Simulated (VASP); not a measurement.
# YN (Fm-3m) in VASP: further runs, part 2 of 2

VASP 6.6.1.

### 4 Single point, r2SCAN+rVV10

This run uses another cell than the first one, of 14.57 Å³/atom.

POSCAR

```
YN
1.0
    0.0000000000      2.4423574471      2.4423574471
    2.4423574471      0.0000000000      2.4423574471
    2.4423574471      2.4423574471      0.0000000000
Y N
1 1
Direct
    0.0000000000      0.0000000000      0.0000000000
    0.5000000000      0.5000000000      0.5000000000
```

INCAR.step1

```
ALGO     = Normal         # electronic algorithm
EDIFF    = 1E-5           # SCF threshold, eV
ENCUT    = 660            # plane-wave cutoff, eV
GGA      = PE             # functional
GGA_COMPAT= F            
ISMEAR   = -1             # smearing method
LASPH    = T              # aspherical terms in the spheres
LCHARG   = F              # write CHGCAR
LREAL    = F              # projectors in reciprocal space
LWAVE    = T              # write WAVECAR
NBANDS   = 15             # bands
NELM     = 120            # most SCF steps
PREC     = Accurate       # precision mode
SIGMA    = 0.03           # smearing width, eV
```

INCAR.step2

```
ALGO     = Normal         # electronic algorithm
BPARAM   = 11.95        
CPARAM   = 0.0093       
EDIFF    = 1E-6           # SCF threshold, eV
ENCUT    = 660            # plane-wave cutoff, eV
GGA_COMPAT= F            
ISIF     = 2              # what is computed and relaxed
ISMEAR   = -1             # smearing method
ISTART   = 1            
IVDW_NL  = 2            
LASPH    = T              # aspherical terms in the spheres
LCHARG   = F              # write CHGCAR
LMIXTAU  = T            
LREAL    = F              # projectors in reciprocal space
LUSE_VDW = T            
LWAVE    = F              # write WAVECAR
METAGGA  = R2SCAN         # meta-GGA
NBANDS   = 15             # bands
NELM     = 120            # most SCF steps
PREC     = Accurate       # precision mode
SIGMA    = 0.03           # smearing width, eV
```

KPOINTS

```
k-points
0
Gamma
  10 10 10
```

Potentials or basis: VASP PAW PBE potentials, release 64 (Y_sv, N).

Started as:

```
cat potpaw_PBE.64/Y_sv/POTCAR potpaw_PBE.64/N/POTCAR > POTCAR
cp INCAR.step1 INCAR
mpirun -np 1 vasp_std > vasp.out
cp INCAR.step2 INCAR
mpirun -np 1 vasp_std > vasp.out
```

OUTCAR:

```text
BPARAM = 11.95
   EDIFF = 1E-6
   ENCUT = 660
   ISIF = 2
   ISMEAR = -1
   ISTART = 1
   IVDW_NL = 2
   LASPH = T
   LREAL = F
   METAGGA = R2SCAN
   NELM = 120
   PREC = Accurate

 ion  position               nearest neighbor table
   1  0.000  0.000  0.000-   2 2.44   2 2.44   2 2.44   2 2.44   2 2.44   2 2.44
   2  0.500  0.500  0.500-   1 2.44   1 2.44   1 2.44   1 2.44   1 2.44   1 2.44

  LATTYP: Found a face centered cubic cell.
 ALAT       =     4.8847148942

  Lattice vectors:

 A1 = (   0.0000000000,   2.4423574471,   2.4423574471)
 A2 = (   2.4423574471,   0.0000000000,   2.4423574471)
 A3 = (   2.4423574471,   2.4423574471,   0.0000000000)

Analysis of symmetry for initial positions (statically):
=====================================================================
 Subroutine PRICEL returns:
 Original cell was already a primitive cell.

 Routine SETGRP: Setting up the symmetry group for a
 face centered cubic supercell.

 Subroutine GETGRP returns: Found 48 space group operations
 (whereof 48 operations were pure point group operations)
 out of a pool of 48 trial point group operations.

The static configuration has the point symmetry O_h .

[... 169 lines left out ...]
 k-point     1 :       0.0000    0.0000    0.0000
  band No.  band energies     occupation
      1     -38.1022      2.00000
      2     -17.0869      2.00000
      3     -17.0869      2.00000
      4     -17.0869      2.00000
      5      -9.6494      2.00000
      6       4.0194      1.99982
      7       4.0194      1.99982
      8       4.0195      1.99982
      9       7.5956      0.00000
     10       7.5956      0.00000
     11       7.5956      0.00000
     12       8.8845      0.00000
     13       9.6400      0.00000
     14       9.6401      0.00000
[... 401 lines left out ...]
      2     -17.8592      2.00000
      3     -17.3715      2.00000
      4     -17.3374      2.00000
      5      -8.9139      2.00000
      6       1.5943      2.00000
      7       3.0765      2.00000
      8       3.3122      2.00000
      9       5.5298      0.00000
     10      11.3097      0.00000
     11      11.3486      0.00000
     12      11.7519      0.00000
     13      11.7567      0.00000
     14      15.2639      0.00000
     15      18.5172      0.00000

 [... further k-points ...]
[... 5 lines left out ...]
  --------------------------------------------------------------------------------------
  -------------------------------------------------------------------------------------
  Total        0.0428310      0.0428310      0.0428310      0.0000000      0.0000000      0.0000000
  in kB        2.3551113      2.3551113      2.3551113      0.0000000      0.0000000      0.0000000
  external PRESSURE =       2.3551113 kB  Pullay stress =       0.0000000 kB

 VOLUME and BASIS-vectors are now :
 -----------------------------------------------------------------------------
  energy-cutoff  :      660.00
  volume of cell :       29.14
      direct lattice vectors                 reciprocal lattice vectors
     0.000000000  2.442357447  2.442357447    -0.204720239  0.204720239  0.204720239
     2.442357447  0.000000000  2.442357447     0.204720239 -0.204720239  0.204720239
     2.442357447  2.442357447  0.000000000     0.204720239  0.204720239 -0.204720239

 POSITION                                       TOTAL-FORCE (eV/Angst)
 -----------------------------------------------------------------------------------
      0.00000      0.00000      0.00000         0.000000     -0.000000      0.000000
      2.44236      2.44236      2.44236         0.000000      0.000000     -0.000000
 -----------------------------------------------------------------------------------
    total drift:                                0.000000      0.000000      0.000000

  FREE ENERGIE OF THE ION-ELECTRON SYSTEM (eV)
  ---------------------------------------------------
  free  energy   TOTEN  =       -33.1427960395 eV

  energy  without entropy=      -33.1427957087  energy(sigma->0) =      -33.14279587
```

It took 3.7 min on 1 thread of Intel Xeon Platinum 8259CL at 2.50GHz (Skylake/Cascade Lake), shared host; peak memory 0.3 GiB.

Results:

```yaml
Free_energy: -33.1428 eV
Pressure: 0.2 GPa
Band_gap_on_the_k_mesh: 0.56 eV (least direct gap 0.96 eV)
```

Levels at points of the mesh, in eV from the valence-band top:
```tsv
k point	band 6	band 7	band 8	band 9	band 10	band 11
(0.00, 0.00, 0.00)	0.00	0.00	0.00	3.58	3.58	3.58
(0.50, 0.00, 0.00)	-4.08	-2.30	-2.30	6.27	6.92	6.92
(0.50, 0.50, 0.00)	-1.53	-0.40	-0.40	0.56	7.37	7.83
```

Caveat: the structure was generated, so it needn't be the stable form of YN; semilocal functionals underestimate gaps, and a narrow one can read as zero; the PAW data sets were made with another functional, which shifts forces and pressure a little.

### 5 Overview

```tsv
level	cell	k mesh	cutoff (eV)	gap on the mesh (eV)	pressure (GPa)
PBEsol	a = 3.434 Å, angles 60.0°, 2 atoms	8 × 8 × 8	600	0.07	-0.2
r2SCAN+rVV10	a = 3.454 Å, angles 60.0°, 2 atoms	8 × 8 × 8	660	0.56	0.4
r2SCAN+rVV10	a = 3.454 Å, angles 60.0°, 2 atoms	10 × 10 × 10	660	0.56	0.2
```

Alike in all rows: task single point; potentials or basis VASP PAW PBE potentials, release 64 (Y_sv, N); no spin polarisation; smearing fermi-dirac 0.03 eV.

Caveats: the structure was generated, so it needn't be the stable form of YN; semilocal functionals underestimate gaps, and a narrow one can read as zero; the PAW data sets were made with another functional, which shifts forces and pressure a little.

Total energies depend on the potentials used, so only differences within one code and one set of settings carry meaning.
